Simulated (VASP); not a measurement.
# AlGa3N4 (Cm) in VASP: notebook, part 2 of 2

VASP 6.6.1. Earlier steps stand in the parts before.

## (3) Single point, PBE

This run uses another cell than the first one, of 11.46 Å³/atom.

Input file INCAR:

```
PREC = Accurate
ENCUT = 600
EDIFF = 1E-6
ISMEAR = 0
SIGMA = 0.1
LREAL = False
LASPH = True
NELM = 120
ALGO = Normal
ISIF = 2
LWAVE = False
LCHARG = False
GGA = PE
NBANDS = 41
GGA_COMPAT = False
```

Input file KPOINTS:

```
regular mesh
0
Gamma
  6 6 4
```

Input file POSCAR:

```
AlGa3N4
1.0
    0.0000000000     -2.2547084226     -2.2547084226
    2.2544622091      4.5111628030     -2.2564543805
    4.5078984399     -2.2555304017      2.2555304017
Al Ga N
1 3 4
Direct
    0.7502029057      0.5004058114      0.2504619890
    0.4987186845     -0.0025626310      0.4973715037
    0.2500672995      0.5001345990      0.7497339316
    0.0009623429      0.0019246858      0.0023714405
    0.8117168100      0.6234336201      0.9455519983
    0.5678191884      0.1356383767      0.1894471853
    0.3090408831      0.6180817663      0.4281301375
    0.0614718859      0.1229437718      0.6869318140
```

Potentials or basis: VASP PAW PBE potentials, release 64 (Al, Ga_d, N).

The run is started by

```
cat potpaw_PBE.64/Al/POTCAR potpaw_PBE.64/Ga_d/POTCAR potpaw_PBE.64/N/POTCAR > POTCAR
mpirun -np 1 vasp_std > vasp.out
```

OUTCAR:

```text
PREC = Accurate
   ENCUT = 600
   EDIFF = 1E-6
   ISMEAR = 0
   LREAL = False
   LASPH = True
   NELM = 120
   ISIF = 2
   GGA = PE

 ion  position               nearest neighbor table
   1  0.750  0.500  0.250-   6 1.90   5 1.91   7 1.92   7 1.92
   2  0.499  0.997  0.497-   8 1.96   8 1.96   6 1.96   7 1.98
   3  0.250  0.500  0.750-   8 1.96   5 1.97   5 1.97   7 1.98
   4  0.001  0.002  0.002-   8 1.96   6 1.96   6 1.96   5 1.97
   5  0.812  0.623  0.946-   1 1.91   4 1.97   3 1.97   3 1.97
   6  0.568  0.136  0.189-   1 1.90   4 1.96   4 1.96   2 1.96
   7  0.309  0.618  0.428-   1 1.92   1 1.92   2 1.98   3 1.98
   8  0.061  0.123  0.687-   4 1.96   2 1.96   2 1.96   3 1.96

  LATTYP: Found a base centered monoclinic cell.
 ALAT       =    10.5797771287
 B/A-ratio  =     0.3013900191
 C/A-ratio  =     0.5219691076
 COS(beta)  =    -0.1746406503

  Lattice vectors:

 A1 = (   2.2544622091,   2.2564543804,  -4.5111628031)
 A2 = (   2.2544622091,   4.5111628030,  -2.2564543805)
 A3 = (   4.5078984399,  -2.2555304017,   2.2555304017)
[... 184 lines left out ...]
  free energy    TOTEN  =       -51.29072907 eV

  energy without entropy =      -51.29072907  energy(sigma->0) =      -51.29072907

 E-fermi :   5.6901     XC(G=0): -11.3745

 val. band max:        5.2296261115   @ k =   0.0000   0.0000   0.0000
 cond. band min:       7.2936012883   @ k =   0.0000   0.0000   0.0000
 fundamental gap:      2.0639751768
 Fermi energy:         5.6901287048

 k-point     1 :       0.0000    0.0000    0.0000
  band No.  band energies     occupation
      1     -10.3331      2.00000
      2      -9.4958      2.00000
      3      -9.2613      2.00000
      4      -9.0801      2.00000
      5      -8.0386      2.00000
      6      -8.0364      2.00000
[... 1045 lines left out ...]
     40      15.4019      0.00000
     41      15.7743      0.00000

 [... further k-points ...]
[... 5 lines left out ...]
  --------------------------------------------------------------------------------------
  -------------------------------------------------------------------------------------
  Total        0.0116800      0.0550566      0.0550566     -0.0030908      0.0333326      0.0030909
  in kB        0.2040351      0.9617735      0.9617735     -0.0539929      0.5822804      0.0539937
  external PRESSURE =       0.7091940 kB  Pullay stress =       0.0000000 kB

 VOLUME and BASIS-vectors are now :
 -----------------------------------------------------------------------------
  energy-cutoff  :      600.00
  volume of cell :       91.72
      direct lattice vectors                 reciprocal lattice vectors
     0.000000000 -2.254708423 -2.254708423     0.055448754 -0.166348281 -0.277168047
     2.254462209  4.511162803 -2.256454381     0.110897509  0.110819767 -0.110819767
     4.507898440 -2.255530402  2.255530402     0.166371485 -0.055422494  0.055422494

 POSITION                                       TOTAL-FORCE (eV/Angst)
 -----------------------------------------------------------------------------------
      2.25720      0.00100     -2.25571         0.010925     -0.000285      0.000285
      4.49079      2.25330     -2.25330         0.011825      0.001593     -0.001593
      4.50726      0.00131     -0.00131         0.020372      0.007636     -0.007636
      0.01503      0.00116     -0.00116        -0.016544     -0.000126      0.000126
      5.66796     -1.15050     -1.10421         0.007709     -0.000337      0.000337
      1.15980     -1.09568     -1.15902         0.009854      0.005949     -0.005949
      3.32341      1.12581     -1.12581        -0.026917      0.003603     -0.003603
      3.37379     -1.13338      1.13338        -0.017223     -0.018034      0.018034
 -----------------------------------------------------------------------------------
    total drift:                                0.000342     -0.000027      0.000013

  FREE ENERGIE OF THE ION-ELECTRON SYSTEM (eV)
  ---------------------------------------------------
  free  energy   TOTEN  =       -51.2907290651 eV

  energy  without entropy=      -51.2907290651  energy(sigma->0) =      -51.29072907
```

Run time: 4.3 min. Hardware: 1 thread of Oxide Virtual Turin-like, shared host; peak memory 0.32 GiB.

What came out:

```yaml
Free_energy: -51.2907 eV
Pressure: 0.1 GPa
Largest_force: 0.031 eV/Å
Band_gap_on_the_k_mesh: 2.06 eV
```

Forces on the atoms (eV/Å):
```
Al   0.011  0.000  0.000
Ga   0.012  0.002 -0.002
Ga   0.020  0.008 -0.008
Ga  -0.017  0.000  0.000
N    0.008  0.000  0.000
N    0.010  0.006 -0.006
N   -0.027  0.004 -0.004
N   -0.017 -0.018  0.018
```

Stress tensor (GPa, compression positive):
```
 0.02 -0.01  0.01
-0.01  0.10  0.06
 0.01  0.06  0.10
```

Levels at points of the mesh, in eV from the valence-band top:
```csv
k point,band 28,band 29,band 30,band 31,band 32,band 33,band 34,band 35
"(0.00, 0.00, 0.00)",-0.87,-0.07,-0.03,0.00,2.06,4.93,5.50,5.52
"(0.50, 0.00, 0.00)",-2.43,-2.36,-1.43,-1.33,5.61,5.72,6.13,6.37
"(0.00, 0.50, 0.00)",-0.68,-0.54,-0.31,-0.31,3.37,4.24,4.34,5.14
"(0.00, 0.00, 0.50)",-0.93,-0.92,-0.70,-0.66,4.45,4.68,6.22,6.34
"(0.50, 0.00, 0.50)",-1.78,-1.67,-0.88,-0.85,3.31,4.84,5.35,5.50
"(0.00, 0.50, 0.50)",-1.60,-1.52,-0.61,-0.39,4.88,5.02,5.12,5.55
```

## (4) Relaxation of cell and atoms, PBE

Input file INCAR:

```
PREC = Accurate ; ENCUT = 600
EDIFF = 1E-7 ; ISMEAR = 0
SIGMA = 0.1 ; LREAL = False
LASPH = True ; NELM = 120
ALGO = Normal ; ISIF = 3
LWAVE = False ; LCHARG = False
GGA = PE ; IBRION = 2
NSW = 100 ; EDIFFG = -0.05
GGA_COMPAT = False ; NELMIN = 4
```

Input file KPOINTS:

```
Automatic mesh
0
Gamma
  6 6 4
```

Input file POSCAR:

```
AlGa3N4
1.0
    0.0000000000     -2.2350000000     -2.2350000000
    2.2350000000      4.4700000000     -2.2350000000
    4.4700000000     -2.2350000000      2.2350000000
Al Ga N
1 3 4
Direct
    0.7500000000      0.5000000000      0.2500000000
    0.5000000000      0.0000000000      0.5000000000
    0.2500000000      0.5000000000      0.7500000000
    0.0000000000      0.0000000000      0.0000000000
    0.8125000000      0.6250000000      0.9375000000
    0.5625000000      0.1250000000      0.1875000000
    0.3125000000      0.6250000000      0.4375000000
    0.0625000000      0.1250000000      0.6875000000
```

The run is started by

```
cat potpaw_PBE.64/Al/POTCAR potpaw_PBE.64/Ga_d/POTCAR potpaw_PBE.64/N/POTCAR > POTCAR
mpirun -np 1 vasp_std > vasp.out
```

It took 17 min on 1 thread of Oxide Virtual Turin-like, shared host; peak memory 0.33 GiB.

The run converged. Its results:

| Quantity | Value |
| --- | --- |
| Free energy | -51.2872 eV |
| Relaxed volume | 11.47 Å³/atom |
| Relaxed cell | a = 3.190 Å, b = 5.525 Å, c = 5.523 Å, α = 99.63°, β = 90.00°, γ = 106.78° |
| Space group after relaxing (to 0.1 Å) | Cm (No. 8) |
| Energy gained by relaxing | 16.1 meV/atom |
| Ionic steps | 6 |
| Pressure after relaxing | 0.0 GPa |
| Largest force after relaxing | 0.037 eV/Å |
| Band gap on the k mesh | 2.06 eV |

Forces on the atoms (eV/Å):
```
Al  -0.003  0.018 -0.018
Ga  -0.002 -0.019  0.019
Ga  -0.010 -0.024  0.024
Ga   0.003  0.026 -0.026
N    0.022  0.021 -0.021
N    0.019  0.002 -0.002
N   -0.005 -0.013  0.013
N   -0.024 -0.011  0.011
```

Step by step:
| step | energy change (eV) | largest force (eV/Å) | pressure (GPa) | volume (Å³) |
| --- | --- | --- | --- | --- |
| 1 | 0.0000 | 1.2322 | 5.32 | 89.31 |
| 2 | -0.0895 | 0.2831 | -4.29 | 94.19 |
| 3 | -0.1131 | 0.3245 | -1.56 | 92.61 |
| 4 | -0.1272 | 0.1094 | 0.18 | 91.67 |
| 5 | -0.1272 | 0.1112 | 0.10 | 91.72 |
| 6 | -0.1284 | 0.0371 | 0.05 | 91.75 |

Final structure:
```
CELL_PARAMETERS angstrom
0.00000 -2.25556 -2.25556
2.25417 4.51130 -2.25574
4.50825 -2.25565 2.25565
ATOMIC_POSITIONS crystal
Al 0.75003 0.50007 0.25070
Ga 0.49911 0.99822 0.49752
Ga 0.25043 0.50086 0.74970
Ga 0.00057 0.00114 0.00232
N 0.81140 0.62280 0.94556
N 0.56767 0.13534 0.18919
N 0.30920 0.61840 0.42780
N 0.06158 0.12317 0.68722
```

Levels at points of the mesh, in eV from the valence-band top:
```csv
k point,band 27,band 28,band 29,band 30,band 31,band 32,band 33,band 34,band 35,band 36
"(0.00, 0.00, 0.00)",-0.91,-0.87,-0.07,-0.02,0.00,2.06,4.92,5.50,5.52,7.58
"(0.50, 0.00, 0.00)",-2.55,-2.43,-2.36,-1.43,-1.33,5.61,5.72,6.14,6.36,7.43
"(0.00, 0.50, 0.00)",-0.90,-0.67,-0.55,-0.31,-0.31,3.37,4.25,4.33,5.13,7.03
"(0.00, 0.00, 0.50)",-1.36,-0.93,-0.91,-0.71,-0.65,4.45,4.68,6.22,6.32,7.35
"(0.50, 0.00, 0.50)",-2.44,-1.78,-1.67,-0.87,-0.85,3.31,4.84,5.35,5.50,6.68
"(0.00, 0.50, 0.50)",-1.68,-1.61,-1.51,-0.61,-0.39,4.87,5.03,5.12,5.55,7.29
```

Caveat: the relaxation stopped at a loose force limit of 0.05 eV/Å, so its end isn't a converged minimum.

## (5) Summary

```tsv
task	cell	gap on the mesh (eV)	pressure (GPa)	largest force (eV/Å)
single point	a = 3.161, b = 5.475, c = 5.475 Å, angles 99.6, 90.0, 106.8°, 8 atoms, atomic positions A	2.25	5.3	1.23
single point	a = 3.189, b = 5.525, c = 5.522 Å, angles 99.6, 90.0, 106.8°, 8 atoms, atomic positions B	2.06	0.1	0.03
relaxation of cell and atoms	relaxed from a = 3.161, b = 5.475, c = 5.475 Å, angles 99.6, 90.0, 106.8°, 8 atoms, atomic positions A	2.06	0.0	0.04
```

Alike in all rows: level PBE; potentials or basis VASP PAW PBE potentials, release 64 (Al, Ga_d, N); no spin polarisation; k mesh 6 × 6 × 4; cutoff (eV) 600; smearing gaussian 0.1 eV.

Caveats: the cell stands under pressure (at least some runs); forces of over 1 eV/Å act on the atoms, so gaps and moduli don't describe the material at rest (at least some runs); the relaxation stopped at a loose force limit of 0.05 eV/Å, so its end isn't a converged minimum (at least some runs).

Total energies depend on the potentials used, so only differences within one code and one set of settings carry meaning.
